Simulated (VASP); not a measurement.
CoSi (NiAs type): single point with PBE

Crystal: CoSi (NiAs type).

```
Co Si
1.0
     3.21211    0.00000    0.00000
    -1.60605    2.78177    0.00000
     0.00000    0.00000    4.89623
Co Si
2 2
Cartesian
  0.0000 0.0000 0.0000
  0.0000 0.0000 2.4481
  0.0000 1.8545 1.2241
  1.6061 0.9273 3.6722
```

```
Program             : VASP 6.6.1
Task                : single point
Functional          : PBE
Potentials or basis : VASP PAW PBE potentials, release 64 (Co, Si)
Cutoff              : 520 eV
k mesh              : 12 × 12 × 7
Occupations         : fermi-dirac, width 0.08 eV
Spin                : no spin polarisation
```

```json
{"Pressure": "29.8 GPa", "Band gap on the k mesh": "zero (bands 13 and 14 overlap by 3.07 eV)"}
```

Stress tensor (GPa, compression positive):
```
29.75  0.00  0.00
 0.00 29.75  0.00
 0.00  0.00 29.99
```

Levels at points of the mesh, in eV from the Fermi level:
| k point | band 10 | band 11 | band 12 | band 13 | band 14 | band 15 | band 16 | band 17 |
| --- | --- | --- | --- | --- | --- | --- | --- | --- |
| (0.00, 0.00, 0.00) | -2.22 | -0.77 | -0.77 | 1.27 | 4.16 | 4.16 | 6.50 | 6.96 |
| (0.50, 0.00, 0.00) | -1.28 | -1.24 | -1.03 | -0.73 | -0.53 | -0.20 | 3.30 | 3.40 |

Wall time 18 s on 1 thread of Intel(R) Xeon(R) 6975P-C (Granite Rapids), on a shared host, peak memory 0.19 GiB.

Caveat: the cell stands under pressure; the run has no spin polarisation. Spin polarisation is off, so any magnetic state and its effect on volume and gap are missing.
